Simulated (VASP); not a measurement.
Input of a VASP 6.6.1 run:

Contents of INCAR:

```
SYSTEM = SnB17N18
PREC     = Accurate       ! precision mode
ENCUT    = 520            ! plane-wave cutoff, eV
EDIFF    = 1E-6           ! SCF threshold, eV
ISMEAR   = -1             ! smearing method
SIGMA    = 0.01           ! smearing width, eV
LREAL    = Auto         
LASPH    = .TRUE.         ! aspherical terms in the spheres
NELM     = 120            ! most SCF steps
ALGO     = Normal         ! electronic algorithm
ISIF     = 2              ! what is computed and relaxed
LWAVE    = .FALSE.        ! write WAVECAR
LCHARG   = .FALSE.        ! write CHGCAR
GGA      = PE             ! functional
NBANDS   = 102            ! bands
GGA_COMPAT= .FALSE.
```

The input KPOINTS:

```
Automatic mesh
0
Gamma
  1 1 1
  0.25 0.25 0.25
```

POSCAR

```
SnB17N18
1.0
    7.4650312844      0.0000000000      0.0000000000
   -3.7325156422      6.4649067324      0.0000000000
    0.0000000000      0.0000000000      6.4954828762
B N Sn
17 18 1
Direct
    0.0856696132      0.2100881314      0.2524381567
    0.2433108893      0.1200915058      0.7348811588
    0.0855181289      0.5430139529      0.2475909277
    0.2428872512      0.4593706127      0.7366039858
    0.0856250227      0.8771630083      0.2454014347
    0.2422984053      0.7895944349      0.7898382008
    0.4178555226      0.2086974571      0.2234912552
    0.5732181835      0.1182967678      0.7678497240
    0.4179625530      0.5436140412      0.2265500965
    0.4191169320      0.8766780929      0.2404199527
    0.5731353416      0.7915529989      0.7706944476
    0.7532575057      0.2105157838      0.2410017888
    0.9118481239      0.1242247151      0.7675272706
    0.7600196761      0.5476227849      0.1452965841
    0.9151519436      0.4573089321      0.8257734028
    0.7533727800      0.8775918070      0.2412237086
    0.9154698606      0.7949873193      0.8267082736
    0.1328650179      0.2343636264      0.7358451423
    0.1967890596      0.0998332763      0.2449672769
    0.1318769162      0.5664398674      0.7832843151
    0.1970148213      0.4328263857      0.2500736491
    0.1323938180      0.9022500572      0.7871431157
    0.1966922684      0.7661402343      0.2482345386
    0.4585587137      0.2092303618      0.6978292053
    0.5299863813      0.0994131997      0.2315040747
    0.4597372631      0.5832997689      0.7068138208
    0.5292786874      0.4323363707      0.2070807839
    0.4636960632      0.8997532896      0.7975008290
    0.5300693212      0.7659608993      0.2343939723
    0.7992599541      0.2356170528      0.7870557946
    0.8630987980      0.0996028814      0.2606037833
    0.8173172444      0.5769671505      0.8987981214
    0.8634255164      0.4321395719      0.2320292687
    0.7993224520      0.8995683387      0.7870531628
    0.8635623073      0.7671416500      0.2327818805
    0.6503664280      0.4943820738      0.5772012355
```

Potentials or basis: VASP PAW PBE potentials, release 64 (B, N, Sn_d).

The run is started by

```console
$ cat potpaw_PBE.64/B/POTCAR potpaw_PBE.64/N/POTCAR potpaw_PBE.64/Sn_d/POTCAR > POTCAR
$ mpirun -np 1 vasp_std > vasp.out
```

Question: Estimate the band gap on the k mesh.

Answer: Zero (an odd number of electrons rules out a gap without spin polarisation).

Question: Estimate the largest force.

Answer: 0.254 eV/Å.

Stress tensor (GPa, compression positive):
```
12.24 -1.37  0.81
-1.37 13.14  0.41
 0.81  0.41  5.07
```

Caveat: the k points lie up to 0.49 Å⁻¹ apart, too coarse for converged energies and pressures of a metal; spin-orbit coupling is left out, which moves the levels of the heavy elements; an odd number of electrons without spin polarisation forces a metal; a magnetic or distorted state may lie lower.

Cost: the PBE single point behind this (36 atoms in its input) needed 12 min of wall time on one MPI rank of Intel Xeon 8259CL. The host was shared with other jobs.
